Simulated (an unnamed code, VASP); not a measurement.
# GaSb3 in VASP and in the unnamed code

Contents of INCAR:

```
  PREC = Accurate
  ENCUT = 520
  EDIFF = 1E-7
  ISMEAR = 0
  SIGMA = 0.15
  LREAL = F
  LASPH = T
  NELM = 80
  ALGO = Normal
  ISIF = 2
  LWAVE = F
  LCHARG = F
  GGA = PS
  IVDW = 12
  NBANDS = 22
```

The input KPOINTS:

```
regular mesh
0
Gamma
  10 10 10
```

POSCAR

```
GaSb3
1.0
    0.0000000000      3.5380821813      3.5857729617
    3.5380821813      0.0000000000      3.5857729617
    3.5380821813      3.5380821813      0.0000000000
Ga Sb
1 3
Direct
    0.0000000000      0.0000000000      0.0000000000
    0.2557170379      0.2442829621      0.2442829621
    0.7442829621      0.7557170379      0.7557170379
    0.5000000000      0.5000000000      0.5000000000
```

Input for the unnamed code:

```yaml
crystal:
  lattice:
    - [0.0, 3.5380821813, 3.5857729617]
    - [3.5380821813, 0.0, 3.5857729617]
    - [3.5380821813, 3.5380821813, 0.0]
  atoms:
    - { symbol: Ga, position: [0.0, 0.0, 0.0] }
    - { symbol: Sb, position: [0.2557170379, 0.2442829621, 0.2442829621] }
    - { symbol: Sb, position: [0.7442829621, 0.7557170379, 0.7557170379] }
    - { symbol: Sb, position: [0.5, 0.5, 0.5] }
basis:
  ecutwfc: 420
kpoints:
  mp_grid: { grid: [10, 10, 10] }
hamiltonian:
  xc: pbesol
  pseudopotentials: { kind: paw, paw: { folder: soft_1 } }
  dispersion: d3bj
scf:
  occupations: { method: gaussian, width: 0.15 }
output:
  forces: true
  stress: true
  eigenvalues: true
```

Change from the starting cell: mode 4 frozen in at -0.041 Å, equal normal strain along x and y -0.0133.

Alike in both runs: task single point; functional PBEsol; dispersion D3(BJ); k mesh 10 × 10 × 10; occupations gaussian, width 0.15 eV; no spin polarisation.

|  | VASP | unnamed code |
| --- | --- | --- |
| version | VASP 6.6.1 | unnamed code |
| potentials or method | VASP PAW PBE potentials, release 64 (Ga_d, Sb) | scalar-relativistic, plane waves, PAW |
| plane-wave cutoff (eV) | 520 | 420 |
| valence electrons in the cell | 28 | 58 |

```tsv
	VASP	unnamed code	unnamed code less VASP
gap on the k mesh at the Fermi level (eV)	none	none	-
pressure (GPa)	2.3	2.2	-0.10
traceless stress, the component that is largest in VASP (GPa)	-0.65	-0.64	+0.003
rms of the force components (eV/Å)	0.080	0.078	-0.0016
```

VASP's potentials were made for PBE, not for PBEsol, and the unnamed code warns of the same on its side. Atom by atom the forces differ by 0.002 eV/Å (rms over components). A gap of «none» marks a metal or a gap that the smearing closes. VASP's potentials hold 28 valence electrons a cell and the unnamed code's 58, so a difference there can come from the potentials and not from the codes.

Neither program's run includes spin-orbit coupling.

Run times:

|  | VASP | unnamed code |
| --- | --- | --- |
| wall time | not given | 49 s |
| run on | 1 core | 2 threads |
| processor | Intel Xeon 6975P-C (Granite Rapids) | Arm Neoverse N1 |
| launch command | `mpirun -np 1 vasp_std > vasp.out` | `dft run input.yaml --threads 2 --pin off --max-ram 4096MiB --backend cpu --events-out ev --progress --plain --runs-dir out` |

Each time is that of a single run on a shared host, so it is rough. A run may also have computed things that aren't shown. The unnamed code was a development build.
